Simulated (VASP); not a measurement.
# PtSe2 in VASP: further runs

Runs on PtSe2. Level: PBE+D3(BJ). Tasks: single point.

Program: VASP 6.6.1. These are calculated values, not measurements. Logs are shortened: lines on timing, memory, paths and dates and some standing lists are left out, and cuts for length are marked.

**1. The cell of the first run**

The cell holds a slab with vacuum, 3 atoms: a = 3.707 Å, b = 3.707 Å, c = 22.649 Å, α = 90.00°, β = 90.00°, γ = 120.00°.

**2. Single point, PBE+D3(BJ)**

Input file INCAR:

```
  PREC = Accurate
  ENCUT = 520
  EDIFF = 1E-7
  ISMEAR = 0
  SIGMA = 0.05
  LREAL = False
  LASPH = True
  NELM = 80
  ALGO = Normal
  ISIF = 2
  LWAVE = False
  LCHARG = False
  LDIPOL = True
  IDIPOL = 3
  DIPOL = 0.5 0.5 0.500
  GGA = PE
  IVDW = 12
  NBANDS = 18
```

Input file KPOINTS:

```
Automatic mesh
0
Gamma
  9 9 1
```

Input file POSCAR:

```
PtSe2
1.0
    3.7071910316      0.0000000000      0.0000000000
   -1.8535955158      3.2105216101      0.0000000000
    0.0000000000      0.0000000000     22.6488608597
Se Pt
2 1
Direct
    0.6666666667      0.3333333333      0.4415233094
    0.3333333333      0.6666666667      0.5584766906
    0.0000000000      0.0000000000      0.4999999204
```

Potentials or basis: VASP PAW PBE potentials, release 64 (Se, Pt).

Command:

```console
cat potpaw_PBE.64/Se/POTCAR potpaw_PBE.64/Pt/POTCAR > POTCAR
mpirun -np 1 vasp_std > vasp.out
```

OUTCAR:

```text
PREC = Accurate
   ENCUT = 520
   EDIFF = 1E-7
   ISMEAR = 0
   LREAL = False
   LASPH = True
   NELM = 80
   ISIF = 2
   GGA = PE
   IVDW = 12
 IVDW          = 12

 ion  position               nearest neighbor table
   1  0.667  0.333  0.442-   3 2.52   3 2.52   3 2.52
   2  0.333  0.667  0.558-   3 2.52   3 2.52   3 2.52
   3  0.000  0.000  0.500-   1 2.52   1 2.52   1 2.52   2 2.52   2 2.52   2 2.52

  LATTYP: Found a hexagonal cell.
 ALAT       =     3.7071910316
 C/A-ratio  =     6.1094399147

  Lattice vectors:

 A1 = (   3.7071910316,   0.0000000000,   0.0000000000)
 A2 = (  -1.8535955158,   3.2105216101,   0.0000000000)
 A3 = (   0.0000000000,   0.0000000000,  22.6488608597)

Analysis of symmetry for initial positions (statically):
=====================================================================
 Subroutine PRICEL returns:
 Original cell was already a primitive cell.

 Routine SETGRP: Setting up the symmetry group for a
 hexagonal supercell.

 Subroutine GETGRP returns: Found 12 space group operations
 (whereof 12 operations were pure point group operations)
 out of a pool of 24 trial point group operations.

The static configuration has the point symmetry D_3d.

Analysis of symmetry for dynamics (positions and initial velocities):
=====================================================================
 Subroutine PRICEL returns:
 Original cell was already a primitive cell.

 Routine SETGRP: Setting up the symmetry group for a
 hexagonal supercell.

 Subroutine GETGRP returns: Found 12 space group operations
 (whereof 12 operations were pure point group operations)
 out of a pool of 24 trial point group operations.

The dynamic configuration has the point symmetry D_3d.

 Subroutine INISYM returns: Found 12 space group operations
 (whereof 12 operations are pure point group operations),
 and found     1 'primitive' translations

----------------------------------------------------------------------------------------

                                     Primitive cell

  volume of cell :     269.5671

  direct lattice vectors                    reciprocal lattice vectors
     3.707191032  0.000000000  0.000000000     0.269746013  0.155737933  0.000000000
    -1.853595516  3.210521610  0.000000000     0.000000000  0.311475866  0.000000000
     0.000000000  0.000000000 22.648860860     0.000000000  0.000000000  0.044152331

  length of vectors
     3.707191032  3.707191032 22.648860860     0.311475866  0.311475866  0.044152331

  position of ions in fractional coordinates (direct lattice)
     0.666666667  0.333333333  0.441523309
     0.333333333  0.666666667  0.558476691
     0.000000000  0.000000000  0.499999920

  ion indices of the primitive-cell ions
   primitive index   ion index
                 1           1
                 2           2
                 3           3

----------------------------------------------------------------------------------------

 KPOINTS: Automatic mesh

Automatic generation of k-mesh.
 Grid dimensions read from file:
 generate k-points for:    9    9    1

 Generating k-lattice:

  Cartesian coordinates                     Fractional coordinates (reciprocal lattice)
     0.029971779  0.017304215  0.000000000     0.111111111  0.000000000  0.000000000
     0.000000000  0.034608430  0.000000000     0.000000000  0.111111111  0.000000000
     0.000000000  0.000000000  0.044152331     0.000000000  0.000000000  1.000000000

  Length of vectors
     0.034608430  0.034608430  0.044152331

  Shift w.r.t. Gamma in fractional coordinates (k-lattice)
     0.000000000  0.000000000  0.000000000

 Subroutine IBZKPT returns following result:
 ===========================================

 Found     12 irreducible k-points:

 Following reciprocal coordinates:
            Coordinates               Weight
  0.000000  0.000000  0.000000      1.000000
  0.111111  0.000000  0.000000      6.000000
  0.222222 -0.000000  0.000000      6.000000
  0.333333 -0.000000  0.000000      6.000000
  0.444444 -0.000000  0.000000      6.000000
  0.111111  0.111111  0.000000      6.000000
  0.222222  0.111111  0.000000     12.000000
  0.333333  0.111111  0.000000     12.000000
  0.444444  0.111111  0.000000      6.000000
  0.222222  0.222222  0.000000      6.000000
  0.333333  0.222222  0.000000     12.000000
  0.333333  0.333333  0.000000      2.000000
   k-points           NKPTS =     12   k-points in BZ     NKDIM =     12   number of bands    NBANDS=     18
   number of dos      NEDOS =    301   number of ions     NIONS =      3
   total plane-waves  NPLWV = 131712
   dimension x,y,z NGX =    28 NGY =   28 NGZ =  168
   dimension x,y,z NGXF=    56 NGYF=   56 NGZF=  336
   ions per type =               2   1
   NGX,Y,Z   is equivalent  to a cutoff of  12.56, 12.56, 12.33 a.u.
   NGXF,Y,Z  is equivalent  to a cutoff of  25.11, 25.11, 24.66 a.u.
 SYSTEM =  unknown system
   PREC   = accura    normal or accurate (medium, high low for compatibility)
   ISTART =      0    job   : 0-new  1-cont  2-samecut
   ICHARG =      2    charge: 1-file 2-atom 10-const
   ISPIN  =      1    spin polarized calculation?
   LNONCOLLINEAR =      F non collinear calculations
   LSORBIT =      F    spin-orbit coupling
   LASPH  =      T    aspherical Exc in radial PAW
   ENCUT  =  520.0 eV  38.22 Ry    6.18 a.u.   6.89  6.89 42.11*2*pi/ulx,y,z
   NELM   =     80;   NELMIN=  2; NELMDL= -5     # of ELM steps
   EDIFF  = 0.1E-06   stopping-criterion for ELM
   LREAL  =      F    real-space projection
   EDIFFG = 0.1E-05   stopping-criterion for IOM
   NSW    =      0    number of steps for IOM
   IBRION =     -1    ionic relax: 0-MD 1-quasi-New 2-CG
   NFREE  =      0    steps in history (QN), initial steepest desc. (CG)
   ISIF   =      2    stress and relaxation
   ISYM   =      2    0-nonsym 1-usesym 2-fastsym
   POTIM  = 0.5000    time-step for ionic-motion
   TEBEG  =    0.0;   TEEND  =   0.0 temperature during run
   PSTRESS=    0.0 pullay stress
   NELECT =      22.0000    total number of electrons
   NUPDOWN=      -1.0000    fix difference up-down
   EMIN   =  10.00;   EMAX   =-10.00  energy-range for DOS
   EFERMI =   0.00;   METHOD = LEGACY
   ISMEAR =     0;   SIGMA  =   0.05  broadening in eV -4-tet -1-fermi 0-gaus
   EFERMI_NEDOS =   21; number of points for ismear=-14 and -15
   IALGO  =     38    algorithm
   IMIX   =      4    mixing-type and parameters
     AMIX     =   0.40;   BMIX     =  1.00
     AMIX_MAG =   1.60;   BMIX_MAG =  1.00
  volume/ion in A,a.u.               =      89.86       606.38
  Fermi-wavevector in a.u.,A,eV,Ry     =   0.710112  1.341917  6.860858  0.504259
  Thomas-Fermi vector in A             =   1.796873
   LORBIT       =      0    0 simple, 1 ext, 2 COOP (PROOUT), +10 PAW based schemes
   GGA     = PE    functional components
   LHFCALC =     F    Hartree Fock is set to
   AEXX    =    0.0000 exact exchange contribution
   IVDW    =    12    specifies the selected vdW correction
   LEPSILON=     F    determine dielectric tensor
   LRPA    =     F    only Hartree local field effects (RPA)
 non-spin polarized calculation
 Gauss-broadening in eV      SIGMA  =   0.05
  energy-cutoff  :      520.00
  volume of cell :      269.57
 maximum number of plane-waves:      7298
 NGX is ok and might be reduce to    28

 number of electron      21.9999999 magnetization

 dipolmoment           0.000000      0.000000      0.000013 electrons x Angstroem

 Free energy of the ion-electron system (eV)
  ---------------------------------------------------
  ext. energy  EPLUGINS =         0.00000000
  ---------------------------------------------------
  free energy    TOTEN  =       -14.28724401 eV

  energy without entropy =      -14.28724401  energy(sigma->0) =      -14.28724401

 E-fermi :  -2.8724     XC(G=0):  -2.9855

 val. band max:       -3.1497140646   @ k =   0.0000   0.0000   0.0000
 cond. band min:      -1.7975400556   @ k =   0.2222  -0.0000   0.0000
 fundamental gap:      1.3521740090
 Fermi energy:        -2.8724267366

 k-point     1 :       0.0000    0.0000    0.0000
  band No.  band energies     occupation
      1     -17.1937      2.00000
      2     -15.4290      2.00000
      3      -8.3002      2.00000
      4      -8.2428      2.00000
      5      -8.2428      2.00000
      6      -6.0294      2.00000
[... 10 lines left out ...]
     17       2.5572      0.00000
     18       3.2957      0.00000

 k-point     2 :       0.1111    0.0000    0.0000
  band No.  band energies     occupation
      1     -17.0613      2.00000
      2     -15.4350      2.00000
      3      -8.2714      2.00000
      4      -8.1650      2.00000
      5      -8.1643      2.00000
      6      -6.2246      2.00000
[... 10 lines left out ...]
     17       3.1179      0.00000
     18       3.5272      0.00000

 k-point     3 :       0.2222   -0.0000    0.0000
  band No.  band energies     occupation
      1     -16.6953      2.00000
      2     -15.4539      2.00000
      3      -8.2856      2.00000
      4      -7.9841      2.00000
      5      -7.8265      2.00000
      6      -6.9192      2.00000
[... 10 lines left out ...]
     17       3.3995      0.00000
     18       4.0810      0.00000

 k-point     4 :       0.3333   -0.0000    0.0000
  band No.  band energies     occupation
      1     -16.2040      2.00000
      2     -15.4843      2.00000
      3      -8.5504      2.00000
      4      -7.8472      2.00000
      5      -7.7557      2.00000
      6      -7.0473      2.00000
[... 10 lines left out ...]
     17       4.0096      0.00000
     18       4.3983      0.00000

 k-point     5 :       0.4444   -0.0000    0.0000
  band No.  band energies     occupation
      1     -15.8057      2.00000
      2     -15.5227      2.00000
      3      -9.1807      2.00000
      4      -7.8202      2.00000
      5      -7.3478      2.00000
      6      -6.8483      2.00000
[... 10 lines left out ...]
     17       4.7029      0.00000
     18       5.4751      0.00000

 k-point     6 :       0.1111    0.1111    0.0000
  band No.  band energies     occupation
      1     -16.8115      2.00000
      2     -15.4475      2.00000
      3      -8.2660      2.00000
      4      -8.0514      2.00000
      5      -7.9326      2.00000
      6      -6.4905      2.00000
[... 10 lines left out ...]
     17       3.5573      0.00000
     18       3.9073      0.00000

 k-point     7 :       0.2222    0.1111    0.0000
  band No.  band energies     occupation
      1     -16.3779      2.00000
      2     -15.4718      2.00000
      3      -8.2381      2.00000
      4      -8.0094      2.00000
      5      -7.6700      2.00000
      6      -7.0563      2.00000
[... 10 lines left out ...]
     17       3.9623      0.00000
     18       4.4623      0.00000

 k-point     8 :       0.3333    0.1111    0.0000
  band No.  band energies     occupation
      1     -15.9185      2.00000
      2     -15.5040      2.00000
      3      -8.8047      2.00000
      4      -7.9403      2.00000
      5      -7.4688      2.00000
      6      -6.8470      2.00000
[... 10 lines left out ...]
     17       4.5347      0.00000
     18       5.0472      0.00000

 k-point     9 :       0.4444    0.1111    0.0000
  band No.  band energies     occupation
      1     -15.6925      2.00000
      2     -15.5353      2.00000
      3      -9.1543      2.00000
      4      -7.9141      2.00000
      5      -7.1333      2.00000
      6      -6.8402      2.00000
[... 10 lines left out ...]
     17       5.1193      0.00000
     18       5.2950      0.00000

 k-point    10 :       0.2222    0.2222    0.0000
  band No.  band energies     occupation
      1     -15.9645      2.00000
      2     -15.4961      2.00000
      3      -8.4229      2.00000
      4      -8.0343      2.00000
      5      -7.5296      2.00000
      6      -6.9193      2.00000
[... 10 lines left out ...]
     17       4.8605      0.00000
     18       5.0322      0.00000

 k-point    11 :       0.3333    0.2222    0.0000
  band No.  band energies     occupation
      1     -15.6451      2.00000
      2     -15.5219      2.00000
      3      -8.7481      2.00000
      4      -8.0213      2.00000
      5      -7.4999      2.00000
      6      -6.7563      2.00000
[... 10 lines left out ...]
     17       5.3561      0.00000
     18       5.7891      0.00000

 k-point    12 :       0.3333    0.3333    0.0000
  band No.  band energies     occupation
      1     -15.5299      2.00000
      2     -15.5298      2.00000
      3      -8.4328      2.00000
      4      -8.0573      2.00000
      5      -8.0572      2.00000
      6      -6.6255      2.00000
[... 10 lines left out ...]
     17       5.6262      0.00000
     18       5.8594      0.00000

------------------------ aborting loop because EDIFF is reached ----------------------------------------

 vacuum level on the upper side and lower side of the slab       (xc-potential included)        -0.032        -0.032

 Edisp (eV)   -0.89625

 E8    (eV) :    -0.4115

  FORCE on cell =-STRESS in cart. coord.  units (eV):
  Direction    XX          YY          ZZ          XY          YZ          ZX
  --------------------------------------------------------------------------------------
  -------------------------------------------------------------------------------------
  Total      -0.02705    -0.02705    -0.01894     0.00000     0.00000     0.00000
  in kB      -0.16078    -0.16078    -0.11256     0.00000     0.00000     0.00000
  external pressure =       -0.14 kB  Pullay stress =        0.00 kB

 VOLUME and BASIS-vectors are now :
 -----------------------------------------------------------------------------
  energy-cutoff  :      520.00
  volume of cell :      269.57
      direct lattice vectors                 reciprocal lattice vectors
     3.707191032  0.000000000  0.000000000     0.269746013  0.155737933  0.000000000
    -1.853595516  3.210521610  0.000000000     0.000000000  0.311475866  0.000000000
     0.000000000  0.000000000 22.648860860     0.000000000  0.000000000  0.044152331

 POSITION                                       TOTAL-FORCE (eV/Angst)
 -----------------------------------------------------------------------------------
      1.85360      1.07017     10.00000        -0.000000      0.000000      0.000654
     -0.00000      2.14035     12.64886         0.000000      0.000000     -0.000654
      0.00000      0.00000     11.32443         0.000000      0.000000      0.000000
 -----------------------------------------------------------------------------------
    total drift:                               -0.000000      0.000000      0.001585

  FREE ENERGIE OF THE ION-ELECTRON SYSTEM (eV)
  ---------------------------------------------------
  free  energy   TOTEN  =       -15.1834966372 eV

  energy  without entropy=      -15.1834966372  energy(sigma->0) =      -15.18349664

 vacuum level on the upper side and lower side of the slab         2.454         2.454
```

Wall time 1.7 min (1 thread of Intel Xeon 8481C, shared host); peak memory 0.39 GiB.

What came out:

```
Free energy                : -15.1835 eV
Band gap on the k mesh     : 1.35 eV (least direct gap 1.58 eV)
Dispersion energy per atom : -0.299 eV
```

Caveat: spin-orbit coupling is left out, which moves the levels of the heavy elements.

**3. Single point, PBE+D3(BJ)**

This run uses another cell than the first one.

Input file INCAR:

```
SYSTEM = PtSe2
PREC = Accurate
ENCUT = 520
EDIFF = 1E-7
ISMEAR = 0
SIGMA = 0.05
LREAL = .FALSE.
LASPH = .TRUE.
NELM = 80
ALGO = Normal
ISIF = 2
LWAVE = .FALSE.
LCHARG = .TRUE.
LDIPOL = .TRUE.
IDIPOL = 3
DIPOL = 0.5 0.5 0.500
GGA = PE
IVDW = 12
LELF = .TRUE.
LVHAR = .TRUE.
LVACPOTAV = .TRUE.
NBANDS = 18
```

Input file KPOINTS:

```
regular mesh
0
G
  12 12 1
  0 0 0
```

Input file POSCAR:

```
PtSe2
1.0
    3.7071910316      0.0000000000      0.0000000000
   -1.8535955158      3.2105216101      0.0000000000
    0.0000000000      0.0000000000     22.5310000870
Se Pt
2 1
Direct
    0.6666666667      0.3333333333      0.4412174416
    0.3333333333      0.6666666667      0.5587826118
    0.0000000000      0.0000000000      0.4999999467
```

Potentials or basis: VASP PAW PBE potentials, release 64 (Se, Pt).

Command:

```console
cat potpaw_PBE.64/Se/POTCAR potpaw_PBE.64/Pt/POTCAR > POTCAR
mpirun -np 1 vasp_std > vasp.out
```

It took 2.6 min on 1 thread of Intel Xeon 8481C, shared host; peak memory 0.42 GiB.

The run converged. Its results:

| Property | Result |
| --- | --- |
| Free energy | -15.1840 eV |
| Band gap on the k mesh | 1.37 eV (least direct gap 1.66 eV) |
| Dispersion energy per atom | -0.299 eV |
| Ionisation potential of the upper face | 5.65 eV |

Levels at points of the mesh, in eV from the valence-band top:
```csv
k point,band 8,band 9,band 10,band 11,band 12,band 13,band 14,band 15
"(0.00, 0.00, 0.00)",-1.31,-0.68,0.00,0.00,2.96,2.96,4.50,5.21
"(0.50, 0.00, 0.00)",-2.32,-1.97,-1.80,-1.47,2.40,2.69,4.66,6.15
```

Caveat: spin-orbit coupling is left out, which moves the levels of the heavy elements.

**4. Single point, PBE+D3(BJ)**

This run uses another cell than the first one.

Input file INCAR:

```
SYSTEM = PtSe2
PREC = Accurate ; ENCUT = 520
EDIFF = 1E-7 ; ISMEAR = 0
SIGMA = 0.05 ; LREAL = .FALSE.
LASPH = .TRUE. ; NELM = 80
ALGO = Normal ; ISIF = 2
LWAVE = .FALSE. ; LCHARG = .FALSE.
LDIPOL = .TRUE. ; IDIPOL = 3
DIPOL = 0.5 0.5 0.500 ; GGA = PE
IVDW = 12 ; NBANDS = 18
```

KPOINTS is that of step 3.

Input file POSCAR:

```
PtSe2
1.0
    3.7240006000      0.0000000000      0.0000000000
   -1.8620003000      3.2250791300      0.0000000000
    0.0000000000      0.0000000000     22.5310000870
Se Pt
2 1
Direct
    0.6666666700      0.3333333300      0.4438329396
    0.3333333300      0.6666666700      0.5561670604
    0.0000000000      0.0000000000      0.5000000000
```

Command:

```console
cat potpaw_PBE.64/Se/POTCAR potpaw_PBE.64/Pt/POTCAR > POTCAR
mpirun -np 1 vasp_std > vasp.out
```

Wall time 2.5 min (1 thread of Intel Xeon 8481C, shared host); peak memory 0.42 GiB.

Results (log left out):

- Free energy: -15.1533 eV
- Largest force: 0.599 eV/Å
- Band gap on the k mesh: 1.41 eV (least direct gap 1.56 eV)
- Dispersion energy per atom: -0.299 eV

Forces in eV/Å, atoms in the order of the input:
```
Se   0.000  0.000 -0.599
Se   0.000  0.000  0.599
Pt   0.000  0.000  0.000
```

Levels at points of the mesh, in eV from the valence-band top:
```
           k point  band 7  band 8  band 9  band 10  band 11  band 12  band 13  band 14  band 15  band 16
(0.00, 0.00, 0.00)   -2.98   -1.17   -0.58    -0.08    -0.08     3.08     3.08     4.59     5.17     5.62
(0.50, 0.00, 0.00)   -2.47   -2.39   -2.02    -2.01    -1.37     2.46     2.85     4.81     6.22     7.70
```

Caveat: spin-orbit coupling is left out, which moves the levels of the heavy elements.

**5. Overview**

```csv
cell,k mesh,gap on the mesh (eV)
"a = 3.707, b = 3.707, c = 22.649 Å, angles 90.0, 90.0, 120.0°, 3 atoms, atomic positions A",9 × 9 × 1,1.35
"a = 3.707, b = 3.707, c = 22.531 Å, angles 90.0, 90.0, 120.0°, 3 atoms, atomic positions A",12 × 12 × 1,1.37
"a = 3.724, b = 3.724, c = 22.531 Å, angles 90.0, 90.0, 120.0°, 3 atoms, atomic positions B",12 × 12 × 1,1.41
```

Alike in all rows: task single point; level PBE+D3(BJ); potentials or basis VASP PAW PBE potentials, release 64 (Se, Pt); no spin polarisation; cutoff (eV) 520; smearing gaussian 0.05 eV.

Caveats: spin-orbit coupling is left out, which moves the levels of the heavy elements.

Total energies depend on the potentials used, so only differences within one code and one set of settings carry meaning.
